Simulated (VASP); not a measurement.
Here is a VASP 6.6.1 calculation.

The input INCAR:

```
SYSTEM = GaN
PREC = Accurate
ENCUT = 520
EDIFF = 1E-6
ISMEAR = -1
SIGMA = 0.02
LREAL = .FALSE.
LASPH = .TRUE.
NELM = 80
ALGO = Normal
ISIF = 2
LWAVE = .FALSE.
LCHARG = .FALSE.
GGA = PS
NBANDS = 26
```

Contents of KPOINTS:

```
regular mesh
0
G
  12 12 4
  0 0 0
```

The input POSCAR:

```
GaN
1.0
    2.9687212191      0.0000000000      0.0000000000
   -1.4843606096      2.5709879925      0.0000000000
    0.0000000000      0.0000000000      5.0410901032
Ga N
2 2
Direct
    0.0000000000      0.0000000000      0.0000000000
    0.0000000000      0.0000000000      0.5000000000
    0.3333333333      0.6666666667      0.2500000000
    0.6666666667      0.3333333333      0.7500000000
```

Potentials or basis: VASP PAW PBE potentials, release 64 (Ga_d, N).

Command:

```console
$ cat potpaw_PBE.64/Ga_d/POTCAR potpaw_PBE.64/N/POTCAR > POTCAR
$ mpirun -np 1 vasp_std > vasp.out
```

(1) Estimate the band gap on the k mesh.

(2) What does it give for the pressure?

Answers

(1) 1.20 eV (least direct gap 1.73 eV).

(2) 0.4 GPa.

Caveat: the PAW data sets were made with another functional, which shifts forces and pressure a little.

The PBEsol single point behind this (4 atoms in its input) needed 48 s on one MPI rank of Intel Xeon Platinum 8488C (Sapphire Rapids). The host was shared with other jobs, which can slow a run.
